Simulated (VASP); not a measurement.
# CsCl (Pm-3m) in VASP: a series of runs, part 2 of 3

VASP 6.6.1. Earlier steps stand in the parts before.

## Step 3: Elastic constants, PBEsol

This run uses another cell than the first one, of 25.76 Å³/atom.

File INCAR:

```
SYSTEM = CsCl
PREC = Accurate
ENCUT = 500
EDIFF = 1E-8
ISMEAR = 0
SIGMA = 0.01
LREAL = .False.
LASPH = .True.
NELM = 120
ALGO = Normal
ISIF = 3
LWAVE = .False.
LCHARG = .False.
GGA = PS
IBRION = 6
NFREE = 2
POTIM = 0.015
NSW = 1
GGA_COMPAT = .False.
```

File KPOINTS:

```
regular mesh
0
Gamma
  6 6 6
  0 0 0
```

File POSCAR:

```
CsCl
1.0
    3.7211972923      0.0000000000      0.0000000000
    0.0000000000      3.7211972923      0.0000000000
    0.0000000000      0.0000000000      3.7211972923
Cs Cl
1 1
Direct
    0.0000000000      0.0000000000      0.0000000000
    0.5000000000      0.5000000000      0.5000000000
```

Potentials or basis: VASP PAW PBE potentials, release 64 (Cs_sv, Cl).

Run with:

```console
$ cat potpaw_PBE.64/Cs_sv/POTCAR potpaw_PBE.64/Cl/POTCAR > POTCAR
$ mpirun -np 1 vasp_std > vasp.out
```

OUTCAR:

```text
SYSTEM = CsCl
   PREC = Accurate
   ENCUT = 500
   EDIFF = 1E-8
   ISMEAR = 0
   LREAL = .False.
   LASPH = .True.
   NELM = 120
   ISIF = 3
   GGA = PS
   IBRION = 6
   NFREE = 2
   POTIM = 0.015
   NSW = 1

 ion  position               nearest neighbor table
   1  0.000  0.000  0.000-
   2  0.500  0.500  0.500-

  LATTYP: Found a simple cubic cell.
 ALAT       =     3.7211972923

  Lattice vectors:

 A1 = (   3.7211972923,   0.0000000000,   0.0000000000)
 A2 = (   0.0000000000,   3.7211972923,   0.0000000000)
 A3 = (   0.0000000000,   0.0000000000,   3.7211972923)

Analysis of symmetry for initial positions (statically):
=====================================================================
 Subroutine PRICEL returns:
 Original cell was already a primitive cell.

 Routine SETGRP: Setting up the symmetry group for a
 simple cubic supercell.

 Subroutine GETGRP returns: Found 48 space group operations
 (whereof 48 operations were pure point group operations)
 out of a pool of 48 trial point group operations.

The static configuration has the point symmetry O_h .

Analysis of symmetry for dynamics (positions and initial velocities):
=====================================================================
 Subroutine PRICEL returns:
 Original cell was already a primitive cell.
[... 1089 lines left out ...]
  Total        3.2982575      3.2997623      3.2997623      0.0000000     -0.0000000      0.0000000
  in kB      102.5526903    102.5994767    102.5994767      0.0000000     -0.0000000      0.0000000
  external PRESSURE =     102.5838812 kB  Pullay stress =       0.0000000 kB
[... 17 lines left out ...]
  FREE ENERGIE OF THE ION-ELECTRON SYSTEM (eV)
  ---------------------------------------------------
  free  energy   TOTEN  =        -6.4529820389 eV

  energy  without entropy=       -6.4529820389  energy(sigma->0) =       -6.45298204

 INTERNAL STRAIN TENSORS FROM STRAINED CELLS
 ============================================

 INTERNAL STRAIN TENSOR FOR ION    1 for displacements in x,y,z  (eV/Angst):
          X           Y           Z          XY          YZ          ZX
  --------------------------------------------------------------------------------
  x     0.00000     0.00000     0.00000     0.00000     0.00000     0.00000
  y     0.00000     0.00000     0.00000     0.00000     0.00000     0.00000
  z     0.00000     0.00000     0.00000     0.00000     0.00000     0.00000

 INTERNAL STRAIN TENSORS FROM DISPLACED ATOMS
 ============================================

 INTERNAL STRAIN TENSOR FOR ION    1 for displacements in x,y,z  (eV/Angst):
          X           Y           Z          XY          YZ          ZX
  --------------------------------------------------------------------------------
  x     0.00000     0.00000     0.00000     0.00000     0.00000     0.00000
  y     0.00000     0.00000     0.00000     0.00000     0.00000     0.00000
  z     0.00000     0.00000     0.00000     0.00000     0.00000     0.00000

 INTERNAL STRAIN TENSOR FOR ION    2 for displacements in x,y,z  (eV/Angst):
          X           Y           Z          XY          YZ          ZX
  --------------------------------------------------------------------------------
  x     0.00000     0.00000     0.00000     0.00000     0.00000     0.00000
  y     0.00000     0.00000     0.00000     0.00000     0.00000     0.00000
  z     0.00000     0.00000     0.00000     0.00000     0.00000     0.00000

 Eigenvectors and eigenvalues of the dynamical matrix
 ----------------------------------------------------

   1 f  =    5.415364 THz    34.025738 2PiTHz  180.637112 cm-1    22.396137 meV
             X         Y         Z           dx          dy          dz
      0.000000  0.000000  0.000000    -0.457702   -0.031364    0.013948
      1.860599  1.860599  1.860599     0.885955    0.060710   -0.026998
[... 21 lines left out ...]
   6 f/i=    0.000542 THz     0.003408 2PiTHz    0.018091 cm-1     0.002243 meV
             X         Y         Z           dx          dy          dz
      0.000000  0.000000  0.000000    -0.095020   -0.877539    0.101134
      1.860599  1.860599  1.860599    -0.049089   -0.453353    0.052248

--------------------------------------------------------------------------------------------------------

 ELASTIC MODULI CONTR FROM IONIC RELAXATION (kBar)
 Direction    XX          YY          ZZ          XY          YZ          ZX
 --------------------------------------------------------------------------------
 XX           0.0000      0.0000      0.0000      0.0000      0.0000      0.0000
 YY           0.0000      0.0000      0.0000      0.0000      0.0000      0.0000
 ZZ           0.0000      0.0000      0.0000      0.0000      0.0000      0.0000
 XY           0.0000      0.0000      0.0000      0.0000      0.0000      0.0000
 YZ           0.0000      0.0000      0.0000      0.0000      0.0000      0.0000
 ZX           0.0000      0.0000      0.0000      0.0000      0.0000      0.0000
 --------------------------------------------------------------------------------

 TOTAL ELASTIC MODULI (kBar)
 Direction    XX          YY          ZZ          XY          YZ          ZX
 --------------------------------------------------------------------------------
 XX         783.7098    426.0022    426.0022      0.0000     -0.0000      0.0000
 YY         426.0022    783.7098    426.0022      0.0000      0.0000     -0.0000
 ZZ         426.0022    426.0022    783.7098     -0.0000     -0.0000      0.0000
 XY           0.0000      0.0000     -0.0000    415.0640      0.0000      0.0000
 YZ          -0.0000      0.0000     -0.0000      0.0000    415.0640      0.0000
 ZX           0.0000     -0.0000      0.0000      0.0000      0.0000    415.0640
 --------------------------------------------------------------------------------
```

OSZICAR:

```text
N       E                     dE             d eps       ncg     rms          rms(c)
DAV:   1     0.899757511315E+02    0.89976E+02   -0.73139E+03   480   0.116E+03
DAV:   2    -0.131154628829E+01   -0.91287E+02   -0.86054E+02   756   0.195E+02
DAV:   3    -0.671266077217E+01   -0.54011E+01   -0.53759E+01   616   0.517E+01
[... 203 lines left out ...]
DAV:   7    -0.645298216113E+01    0.14245E-05   -0.12945E-05  1108   0.223E-02    0.157E-02
DAV:   8    -0.645298213922E+01    0.21913E-07   -0.98391E-07  1036   0.653E-03    0.134E-02
DAV:   9    -0.645298206039E+01    0.78827E-07   -0.10848E-07  1132   0.211E-03    0.835E-03
DAV:  10    -0.645298204161E+01    0.18780E-07   -0.33504E-08   924   0.116E-03    0.483E-03
DAV:  11    -0.645298203894E+01    0.26710E-08   -0.20066E-09   552   0.340E-04
  17 F= -.64529820E+01 E0= -.64529820E+01  d E =-.987945E-18
```

stdout:

```text
POSCAR found type information on POSCAR CsCl
 POSCAR found :  2 types and       2 ions
 scaLAPACK will be used
 -----------------------------------------------------------------------------
|                                                                             |
|                                                                             |
|     You enforced a specific xc type in the INCAR file but a different       |
|     I HOPE YOU KNOW WHAT YOU ARE DOING!                                     |
|                                                                             |
[... 33 lines left out ...]
 Finite differences progress:
 bond charge predicted
 Finite differences progress:
 bond charge predicted
 Finite differences progress:
 bond charge predicted
 Finite differences progress:
 bond charge predicted
 Finite differences progress:
 bond charge predicted
 Finite differences progress:
```

Run time: 3.6 min. Hardware: 1 thread of Oxide Virtual Turin-like, shared host; peak memory 0.19 GiB.

What came out:

```yaml
Elastic_constants_C11_C12_C44: 89, 53, 42 GPa
Voigt_bulk_modulus: 65 GPa
Highest_phonon_frequency_at_Γ_LO-TO_splitting_left_out: 181 cm⁻¹
```

Phonon frequencies in cm⁻¹ (negative: imaginary):
| q point | frequencies |
| --- | --- |
| (0.000, 0.000, 0.000) | 0 0 0 181 181 181 |

Elastic tensor in Voigt notation (GPa, in the Cartesian axes of the cell as first typed):
```
89 53 53  0  0  0
53 89 53  0  0  0
53 53 89  0  0  0
 0  0  0 42  0  0
 0  0  0  0 42  0
 0  0  0  0  0 42
```

Clamped-ion elastic tensor (GPa):
```
89 53 53  0  0  0
53 89 53  0  0  0
53 53 89  0  0  0
 0  0  0 42  0  0
 0  0  0  0 42  0
 0  0  0  0  0 42
```

Pressure term: the cell is under a pressure of 10.3 GPa, the mean of the first three numbers on OUTCAR's first "in kB" line. That line isn't among those quoted here. With IBRION = 6, VASP's tables follow a convention in which the nine constants of the upper-left block (C11, C12, …, C33) lack the cell's pressure, while stability, moduli and sound speeds follow from the slopes of stress against strain, which include it. So 10.3 GPa was added to those nine, and the others, such as C44, are unchanged. That makes C11 89 GPa in place of 78, and the Voigt bulk modulus 65 GPa in place of 55. The table in the OUTCAR excerpt is as VASP printed it.

Caveat: the cell is under stress, which shifts elastic constants; the PAW data sets were made with another functional, which shifts forces and pressure a little; spin-orbit coupling is left out, which moves the levels of the heavy elements.

## Step 4: Elastic constants, PBEsol

This run uses another cell than the first one, of 27.16 Å³/atom.

File INCAR:

```
ALGO     = Normal         # electronic algorithm
EDIFF    = 1E-8           # SCF threshold, eV
ENCUT    = 500            # plane-wave cutoff, eV
GGA      = PS             # functional
GGA_COMPAT= F            
IBRION   = 6              # ionic algorithm
ISIF     = 3              # what is computed and relaxed
ISMEAR   = 0              # smearing method
LASPH    = T              # aspherical terms in the spheres
LCHARG   = F              # write CHGCAR
LREAL    = F              # projectors in reciprocal space
LWAVE    = F              # write WAVECAR
NELM     = 120            # most SCF steps
NFREE    = 2            
NSW      = 1              # ionic steps
POTIM    = 0.015          # step
PREC     = Accurate       # precision mode
SIGMA    = 0.01           # smearing width, eV
```

File KPOINTS:

```
k-points
0
Gamma
  6 6 6
```

File POSCAR:

```
CsCl
1.0
    3.7871623834      0.0000000000      0.0000000000
    0.0000000000      3.7871623834      0.0000000000
    0.0000000000      0.0000000000      3.7871623834
Cs Cl
1 1
Direct
    0.0000000000      0.0000000000      0.0000000000
    0.5000000000      0.5000000000      0.5000000000
```

Potentials or basis: VASP PAW PBE potentials, release 64 (Cs_sv, Cl).

Run with:

```console
$ cat potpaw_PBE.64/Cs_sv/POTCAR potpaw_PBE.64/Cl/POTCAR > POTCAR
$ mpirun -np 1 vasp_std > vasp.out
```

OUTCAR:

```text
EDIFF = 1E-8
   ENCUT = 500
   GGA = PS
   IBRION = 6
   ISIF = 3
   ISMEAR = 0
   LASPH = T
   LREAL = F
   NELM = 120
   NFREE = 2
   NSW = 1
   POTIM = 0.015
   PREC = Accurate

 ion  position               nearest neighbor table
   1  0.000  0.000  0.000-
   2  0.500  0.500  0.500-

  LATTYP: Found a simple cubic cell.
 ALAT       =     3.7871623834

  Lattice vectors:

 A1 = (   3.7871623834,   0.0000000000,   0.0000000000)
 A2 = (   0.0000000000,   3.7871623834,   0.0000000000)
 A3 = (   0.0000000000,   0.0000000000,   3.7871623834)

Analysis of symmetry for initial positions (statically):
=====================================================================
 Subroutine PRICEL returns:
 Original cell was already a primitive cell.

 Routine SETGRP: Setting up the symmetry group for a
 simple cubic supercell.

 Subroutine GETGRP returns: Found 48 space group operations
 (whereof 48 operations were pure point group operations)
 out of a pool of 48 trial point group operations.

The static configuration has the point symmetry O_h .

Analysis of symmetry for dynamics (positions and initial velocities):
=====================================================================
 Subroutine PRICEL returns:
 Original cell was already a primitive cell.

 Routine SETGRP: Setting up the symmetry group for a
 simple cubic supercell.

 Subroutine GETGRP returns: Found 48 space group operations
 (whereof 48 operations were pure point group operations)
 out of a pool of 48 trial point group operations.

The dynamic configuration has the point symmetry O_h .

 Subroutine INISYM returns: Found 48 space group operations
 (whereof 48 operations are pure point group operations),
 and found     1 'primitive' translations

----------------------------------------------------------------------------------------

                                     Primitive cell

  volume of cell :      54.3178

  direct lattice vectors                    reciprocal lattice vectors
     3.787162383  0.000000000  0.000000000     0.264049940  0.000000000  0.000000000
     0.000000000  3.787162383  0.000000000     0.000000000  0.264049940  0.000000000
     0.000000000  0.000000000  3.787162383     0.000000000  0.000000000  0.264049940

  length of vectors
     3.787162383  3.787162383  3.787162383     0.264049940  0.264049940  0.264049940

  position of ions in fractional coordinates (direct lattice)
     0.000000000  0.000000000  0.000000000
     0.500000000  0.500000000  0.500000000

  ion indices of the primitive-cell ions
   primitive index   ion index
                 1           1
[... 299 lines left out ...]

 number of electron      16.0000007 magnetization

 Free energy of the ion-electron system (eV)
  ---------------------------------------------------
  ext. energy  EPLUGINS =         0.00000000
  ---------------------------------------------------
  free energy    TOTEN  =        -6.60470945 eV

  energy without entropy =       -6.60470945  energy(sigma->0) =       -6.60470945

 E-fermi :   1.3768     XC(G=0):  -9.7151

 val. band max:        1.2687635867   @ k =   0.0000   0.0000   0.0000
 cond. band min:       6.0102063410   @ k =   0.0000   0.0000   0.0000
 fundamental gap:      4.7414427543
 Fermi energy:         1.3768041539

 k-point     1 :       0.0000    0.0000    0.0000
  band No.  band energies     occupation
      1     -18.0610      2.00000
      2     -11.3564      2.00000
      3      -4.2866      2.00000
      4      -4.2866      2.00000
      5      -4.2864      2.00000
      6       1.2682      2.00000
      7       1.2688      2.00000
      8       1.2688      2.00000
      9       6.0102      0.00000
     10       6.0113      0.00000
     11       7.6648      0.00000
     12      12.0344      0.00000
[... 331 lines left out ...]
 k-point    24 :       0.0000    0.1667    0.1667
  band No.  band energies     occupation
      1     -17.9476      2.00000
      2     -11.4421      2.00000
      3      -4.7393      2.00000
      4      -4.2616      2.00000
      5      -4.1209      2.00000
      6       0.3431      2.00000
      7       1.0276      2.00000
      8       1.1103      2.00000
      9       6.8123      0.00000
     10       7.5240      0.00000
     11       8.8420      0.00000
     12      11.0155      0.00000

 [... further k-points ...]

------------------------ aborting loop because EDIFF is reached ----------------------------------------

  FORCE on cell =-STRESS in cart. coord.  units (eV):
  Direction    XX          YY          ZZ          XY          YZ          ZX
  --------------------------------------------------------------------------------------
  -------------------------------------------------------------------------------------
  Total        2.4383116      2.4395383      2.4395383      0.0000000      0.0000000      0.0000000
  in kB       71.9213781     71.9575628     71.9575628      0.0000000      0.0000000      0.0000000
  external PRESSURE =      71.9455012 kB  Pullay stress =       0.0000000 kB
[... 17 lines left out ...]
  FREE ENERGIE OF THE ION-ELECTRON SYSTEM (eV)
  ---------------------------------------------------
  free  energy   TOTEN  =        -6.6047094459 eV

  energy  without entropy=       -6.6047094459  energy(sigma->0) =       -6.60470945

 INTERNAL STRAIN TENSORS FROM STRAINED CELLS
 ============================================

 INTERNAL STRAIN TENSOR FOR ION    1 for displacements in x,y,z  (eV/Angst):
          X           Y           Z          XY          YZ          ZX
  --------------------------------------------------------------------------------
  x     0.00000     0.00000     0.00000     0.00000     0.00000     0.00000
  y     0.00000     0.00000     0.00000     0.00000     0.00000     0.00000
  z     0.00000     0.00000     0.00000     0.00000     0.00000     0.00000

 INTERNAL STRAIN TENSORS FROM DISPLACED ATOMS
 ============================================

 INTERNAL STRAIN TENSOR FOR ION    1 for displacements in x,y,z  (eV/Angst):
          X           Y           Z          XY          YZ          ZX
  --------------------------------------------------------------------------------
  x     0.00000     0.00000     0.00000     0.00000     0.00000     0.00000
  y     0.00000     0.00000     0.00000     0.00000     0.00000     0.00000
  z     0.00000     0.00000     0.00000     0.00000     0.00000     0.00000

 INTERNAL STRAIN TENSOR FOR ION    2 for displacements in x,y,z  (eV/Angst):
          X           Y           Z          XY          YZ          ZX
  --------------------------------------------------------------------------------
  x     0.00000     0.00000     0.00000     0.00000     0.00000     0.00000
  y     0.00000     0.00000     0.00000     0.00000     0.00000     0.00000
  z     0.00000     0.00000     0.00000     0.00000     0.00000     0.00000

 Eigenvectors and eigenvalues of the dynamical matrix
 ----------------------------------------------------

   1 f  =    4.877233 THz    30.644561 2PiTHz  162.686994 cm-1    20.170607 meV
             X         Y         Z           dx          dy          dz
      0.000000  0.000000  0.000000     0.000000    0.459285   -0.000000
      1.893581  1.893581  1.893581     0.000000   -0.888289    0.000000
[... 21 lines left out ...]
   6 f/i=    0.002124 THz     0.013342 2PiTHz    0.070832 cm-1     0.008782 meV
             X         Y         Z           dx          dy          dz
      0.000000  0.000000  0.000000    -0.808656    0.367605   -0.000000
      1.893581  1.893581  1.893581    -0.418111    0.190068    0.000000

--------------------------------------------------------------------------------------------------------

 ELASTIC MODULI CONTR FROM IONIC RELAXATION (kBar)
 Direction    XX          YY          ZZ          XY          YZ          ZX
 --------------------------------------------------------------------------------
 XX           0.0000      0.0000      0.0000      0.0000      0.0000      0.0000
 YY           0.0000      0.0000      0.0000      0.0000      0.0000      0.0000
 ZZ           0.0000      0.0000      0.0000      0.0000      0.0000      0.0000
 XY           0.0000      0.0000      0.0000      0.0000      0.0000      0.0000
 YZ           0.0000      0.0000      0.0000      0.0000      0.0000      0.0000
 ZX           0.0000      0.0000      0.0000      0.0000      0.0000      0.0000
 --------------------------------------------------------------------------------

 TOTAL ELASTIC MODULI (kBar)
 Direction    XX          YY          ZZ          XY          YZ          ZX
 --------------------------------------------------------------------------------
 XX         677.4412    334.6247    334.6247      0.0000      0.0000      0.0000
 YY         334.6247    677.4412    334.6247      0.0000     -0.0000      0.0000
 ZZ         334.6247    334.6247    677.4412      0.0000      0.0000      0.0000
 XY           0.0000      0.0000      0.0000    324.2242      0.0000      0.0000
 YZ           0.0000     -0.0000      0.0000      0.0000    324.2242      0.0000
 ZX           0.0000      0.0000      0.0000      0.0000      0.0000    324.2242
 --------------------------------------------------------------------------------
```

It took 6.2 min on 1 thread of Oxide Virtual Turin-like, shared host; peak memory 0.2 GiB.

What came out:

| Property | Result |
| --- | --- |
| Elastic constants C11, C12, C44 | 75, 41, 32 GPa |
| Voigt bulk modulus | 52 GPa |
| Highest phonon frequency at Γ, LO-TO splitting left out | 163 cm⁻¹ |

Phonon frequencies in cm⁻¹ (negative: imaginary):
```tsv
q point	frequencies
(0.000, 0.000, 0.000)	0 0 0 163 163 163
```

Elastic tensor in Voigt notation (GPa, in the Cartesian axes of the cell as first typed):
```
75 41 41  0  0  0
41 75 41  0  0  0
41 41 75  0  0  0
 0  0  0 32  0  0
 0  0  0  0 32  0
 0  0  0  0  0 32
```

Clamped-ion elastic tensor (GPa):
```
75 41 41  0  0  0
41 75 41  0  0  0
41 41 75  0  0  0
 0  0  0 32  0  0
 0  0  0  0 32  0
 0  0  0  0  0 32
```

Pressure term: here the cell is under a pressure of 7.2 GPa, so 7.2 GPa was added to the nine constants of the upper-left block (C11, C12, …, C33). The stress quoted in this step is from later in the run. That makes C11 75 GPa in place of 68, and the Voigt bulk modulus 52 GPa in place of 45. The table in the OUTCAR excerpt is as VASP printed it.

Caveat: the cell is under stress, which shifts elastic constants; the PAW data sets were made with another functional, which shifts forces and pressure a little; spin-orbit coupling is left out, which moves the levels of the heavy elements.

[end of part 2 of 3]
